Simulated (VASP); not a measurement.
# AlAs (F-43m) in VASP: a series of runs, part 2 of 2

VASP 6.6.1. The steps go on from the part before.

## (4) Single point, revPBE+D4

This run uses another cell than the first one, of 24.04 Å³/atom, 1.060 times its volume.

INCAR reads:

```
  ALGO = Normal
  EDIFF = 1E-6
  ENCUT = 500
  GGA = RE
  GGA_COMPAT = F
  ISIF = 2
  ISMEAR = -1
  IVDW = 13
  LASPH = T
  LCHARG = F
  LREAL = F
  LWAVE = F
  NBANDS = 11
  NELM = 120
  PREC = Accurate
  SIGMA = 0.1
```

KPOINTS reads:

```
k-points
0
Gamma
  8 8 8
```

POSCAR reads:

```
AlAs
1.0
    0.0000000000      2.8859121326      2.8859121326
    2.8859121326      0.0000000000      2.8859121326
    2.8859121326      2.8859121326      0.0000000000
As Al
1 1
Direct
    0.2500000000      0.2500000000      0.2500000000
    0.0000000000      0.0000000000      0.0000000000
```

The run is started by

```sh
$ cat potpaw_PBE.64/As/POTCAR potpaw_PBE.64/Al/POTCAR > POTCAR
$ mpirun -np 1 vasp_std > vasp.out
```

Run time: 29 s. Hardware: 1 thread of AMD EPYC 7R13, shared host; peak memory 0.14 GiB.

It converged, with:

```yaml
Free_energy: -9.9689 eV
Pressure: -4.3 GPa
Band_gap_on_the_k_mesh: 1.59 eV, indirect (least direct gap 1.71 eV)
Dispersion_energy_per_atom: -0.531 eV
```

Levels at points of the mesh, in eV from the valence-band top:
```csv
k point,band 2,band 3,band 4,band 5,band 6,band 7
"(0.00, 0.00, 0.00)",0.00,0.00,0.00,1.71,4.21,4.21
"(0.50, 0.00, 0.00)",-5.29,-0.78,-0.78,2.00,4.66,4.66
"(0.50, 0.50, 0.00)",-5.21,-2.04,-2.04,1.59,2.35,9.93
```

Caveat: the PAW data sets were made with another functional, which shifts forces and pressure a little.

## (5) Single point, PBE

INCAR reads:

```
PREC = Accurate
ENCUT = 500
EDIFF = 1E-6
ISMEAR = -1
SIGMA = 0.05
LREAL = False
LASPH = True
NELM = 120
ALGO = Normal
ISIF = 2
LWAVE = False
LCHARG = False
GGA = PE
NBANDS = 11
GGA_COMPAT = False
```

KPOINTS reads:

```
Automatic mesh
0
Gamma
  5 5 5
```

POSCAR reads:

```
AlAs
1.0
    0.0000000000      2.8304000000      2.8304000000
    2.8304000000      0.0000000000      2.8304000000
    2.8304000000      2.8304000000      0.0000000000
As Al
1 1
Direct
    0.7500000000      0.7500000000      0.7500000000
    0.0000000000      0.0000000000      0.0000000000
```

Potentials or basis: VASP PAW PBE potentials, release 64 (As, Al).

The run is started by

```sh
$ cat potpaw_PBE.64/As/POTCAR potpaw_PBE.64/Al/POTCAR > POTCAR
$ mpirun -np 1 vasp_std > vasp.out
```

OUTCAR:

```text
PREC = Accurate
   ENCUT = 500
   EDIFF = 1E-6
   ISMEAR = -1
   LREAL = False
   LASPH = True
   NELM = 120
   ISIF = 2
   GGA = PE

 ion  position               nearest neighbor table
   1  0.750  0.750  0.750-   2 2.45   2 2.45   2 2.45   2 2.45
   2  0.000  0.000  0.000-   1 2.45   1 2.45   1 2.45   1 2.45

  LATTYP: Found a face centered cubic cell.
 ALAT       =     5.6608000000

  Lattice vectors:

 A1 = (   0.0000000000,   2.8304000000,   2.8304000000)
[... 308 lines left out ...]

------------------------ aborting loop because EDIFF is reached ----------------------------------------

  FORCE on cell =-STRESS in cart. coord.  units (eV):
  Direction    XX          YY          ZZ          XY          YZ          ZX
  --------------------------------------------------------------------------------------
  -------------------------------------------------------------------------------------
  Total        0.8060107      0.8060107      0.8060107      0.0000000     -0.0000000      0.0000000
  in kB       28.4759330     28.4759330     28.4759330      0.0000000     -0.0000000      0.0000000
  external PRESSURE =      28.4759330 kB  Pullay stress =       0.0000000 kB

 VOLUME and BASIS-vectors are now :
 -----------------------------------------------------------------------------
  energy-cutoff  :      500.00
  volume of cell :       45.35
      direct lattice vectors                 reciprocal lattice vectors
     0.000000000  2.830400000  2.830400000    -0.176653477  0.176653477  0.176653477
     2.830400000  0.000000000  2.830400000     0.176653477 -0.176653477  0.176653477
     2.830400000  2.830400000  0.000000000     0.176653477  0.176653477 -0.176653477

 POSITION                                       TOTAL-FORCE (eV/Angst)
 -----------------------------------------------------------------------------------
      4.24560      4.24560      4.24560         0.000000     -0.000000      0.000000
      0.00000      0.00000      0.00000        -0.000000      0.000000     -0.000000
 -----------------------------------------------------------------------------------
    total drift:                                0.000000      0.000000      0.000000

  FREE ENERGIE OF THE ION-ELECTRON SYSTEM (eV)
  ---------------------------------------------------
  free  energy   TOTEN  =        -9.3389650904 eV

  energy  without entropy=       -9.3389650812  energy(sigma->0) =       -9.33896509
```

stdout:

```text
POSCAR found type information on POSCAR AsAl
 POSCAR found :  2 types and       2 ions
 scaLAPACK will be used
 LDA part: xc-table for (Slater+PW92), standard interpolation
 POSCAR, INCAR and KPOINTS ok, starting setup
 FFT: planning ... GRIDC
 FFT: planning ... GRID_SOFT
 FFT: planning ... GRID
 WAVECAR not read
 entering main loop
```

It took 7.5 s on 1 thread of Intel Xeon Platinum 8488C (Sapphire Rapids), shared host; peak memory 0.16 GiB.

Results:

```yaml
Free_energy: -9.3390 eV
Pressure: 2.8 GPa
Band_gap_on_the_k_mesh: 1.64 eV, indirect (least direct gap 2.06 eV)
```

Levels at points of the mesh, in eV from the valence-band top:
```tsv
k point	band 1	band 2	band 3	band 4	band 5	band 6	band 7	band 8	band 9
(0.00, 0.00, 0.00)	-11.86	0.00	0.00	0.00	2.06	4.28	4.28	4.28	8.86
```

A k mesh can miss the band edges.

## (6) Overview

| level | cell | k mesh | smearing | gap on the mesh (eV) | pressure (GPa) |
| --- | --- | --- | --- | --- | --- |
| PBEsol | a = 4.003 Å, angles 60.0°, 2 atoms | 8 × 8 × 8 | gaussian 0.1 eV | 1.32 | 0.8 |
| revPBE+D4 | a = 4.055 Å, angles 60.0°, 2 atoms | 8 × 8 × 8 | fermi-dirac 0.1 eV | 1.56 | -3.2 |
| revPBE+D4 | a = 4.081 Å, angles 60.0°, 2 atoms | 8 × 8 × 8 | fermi-dirac 0.1 eV | 1.59 | -4.3 |
| PBE | a = 4.003 Å, angles 60.0°, 2 atoms | 5 × 5 × 5 | fermi-dirac 0.05 eV | 1.64 | 2.8 |

Alike in all rows: task single point; potentials or basis VASP PAW PBE potentials, release 64 (As, Al); no spin polarisation; cutoff (eV) 500.

Caveats: the PAW data sets were made with another functional, which shifts forces and pressure a little (some runs).

Total energies depend on the potentials used, so only differences within one code and one set of settings carry meaning.
